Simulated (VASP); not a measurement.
# TiO: single point with PBEsol

The system is TiO.

```
CELL_PARAMETERS angstrom
2.85147 -0.01867 0.02528
-1.44190 2.50072 -0.01402
0.04936 -0.00310 5.63667
ATOMIC_POSITIONS crystal
Ti 0.36304 0.67074 0.25687
Ti 0.68647 0.33455 0.72170
O 0.01988 0.06817 0.99151
O 0.05800 0.02437 0.49667
```

- Program: VASP 6.6.1
- Task: single point
- Functional: PBEsol
- Potentials or basis: VASP PAW PBE potentials, release 64 (Ti_sv, O)
- Cutoff: 520 eV
- k mesh: 4 × 4 × 2
- Occupations: gaussian, width 0.1 eV
- Spin: no spin polarisation
- Dipole correction: no
- Further INCAR settings: ALGO = Normal; EDIFF = 1e-06; NBANDS = 26

```
Pressure               : -9.2 GPa
Largest force          : 2.679 eV/Å
Band gap on the k mesh : zero (bands 18 and 19 overlap by 0.05 eV)
```

Forces on the atoms (eV/Å):
```
Ti   0.024  0.402 -1.870
Ti   0.104  0.510  2.628
O    0.456 -0.584 -0.109
O   -0.584 -0.328 -0.649
```

Stress tensor (GPa, compression positive):
```
 -4.12   1.54  -0.29
  1.54  -8.04   1.19
 -0.29   1.19 -15.32
```

Levels at points of the mesh, in eV from the Fermi level:
```csv
k point,band 15,band 16,band 17,band 18,band 19,band 20,band 21,band 22
"(0.00, 0.00, 0.00)",-4.53,-4.47,-1.96,-0.42,-0.11,0.19,0.70,0.78
"(0.50, 0.00, 0.00)",-5.70,-5.08,-2.54,-0.06,0.55,1.42,1.92,2.29
"(0.00, 0.50, 0.00)",-5.67,-4.89,-2.71,-0.05,0.65,1.44,1.98,2.31
"(0.50, 0.50, 0.00)",-5.71,-4.99,-2.59,-0.05,0.60,1.47,1.98,2.26
"(0.00, 0.00, 0.50)",-4.57,-4.49,-0.96,-0.41,0.27,0.57,0.73,0.85
"(0.50, 0.00, 0.50)",-6.59,-5.13,-1.88,-0.76,1.43,1.84,1.96,2.05
"(0.00, 0.50, 0.50)",-6.59,-5.10,-1.83,-0.77,1.45,1.80,1.90,2.06
"(0.50, 0.50, 0.50)",-6.53,-5.14,-1.73,-0.91,1.46,1.79,1.93,2.18
```

Run time: 27 s on 1 thread of Intel Xeon 8259CL, with other jobs on the host, peak memory 0.16 GiB.

Caveat: the k points lie up to 0.63 Å⁻¹ apart; the PAW data sets were made with another functional, which shifts forces and pressure a little; semilocal functionals often make such compounds metallic where correlation or magnetic order opens a gap, which also shifts bond lengths.
